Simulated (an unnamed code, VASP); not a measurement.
One calculation of SnO, two programs

```xyz
8
Lattice="3.8202 0.0003 0.0000 -0.0003 3.8202 0.0000 0.0000 0.0000 22.2261" Properties=species:S:1:pos:R:3 pbc="T T T"
Sn    3.8196    3.8202    4.5000
Sn    1.9097    1.9100    6.8630
Sn    3.8196    3.8202   10.7130
Sn    5.7295    5.7305   13.0761
O     3.8198    1.9102    5.6815
O     1.9096    3.8201    5.6815
O     3.8195    5.7303   11.8946
O     5.7297    3.8204   11.8946
```

Alike in both runs: task single point; functional PBE; dispersion D3(BJ); k mesh 7 × 7 × 1; occupations gaussian, width 0.05 eV; no spin polarisation.

|  | VASP | unnamed code |
| --- | --- | --- |
| version | VASP 6.6.1 | unnamed code |
| potentials or method | VASP PAW PBE potentials, release 64 (Sn_d, O) | scalar-relativistic, plane waves, PAW |
| plane-wave cutoff (eV) | 520 | 420 |
| valence electrons in the cell | 80 | 80 |

|  | VASP | unnamed code | unnamed code less VASP |
| --- | --- | --- | --- |
| gap on the k mesh at the Fermi level (eV) | 2.49 | 2.50 | +0.009 |
| least direct gap on the mesh (eV) | 2.53 | 2.57 | +0.045 |
| rms of the force components (eV/Å) | 0.062 | 0.032 | -0.0300 |

The unnamed code's warnings: structure snapped to symmetry.

Time and hardware:

|  | VASP | unnamed code |
| --- | --- | --- |
| wall time | not given | 19 s |
| run on | 1 core | 2 threads |
| processor | virtual AMD Turin | Intel Xeon at 2.5 GHz (Skylake/Cascade Lake) |
| launch command | `mpirun -np 1 vasp_std > vasp.out` | `dft run input.yaml --threads 2 --pin off --max-ram 6144MiB --backend cpu --events-out ev --progress --plain --runs-dir out` |

Each time is that of a single run on a shared host, so it is rough. A time includes anything else that the run computed. The unnamed code was a development build. These times show the scale of the cost.
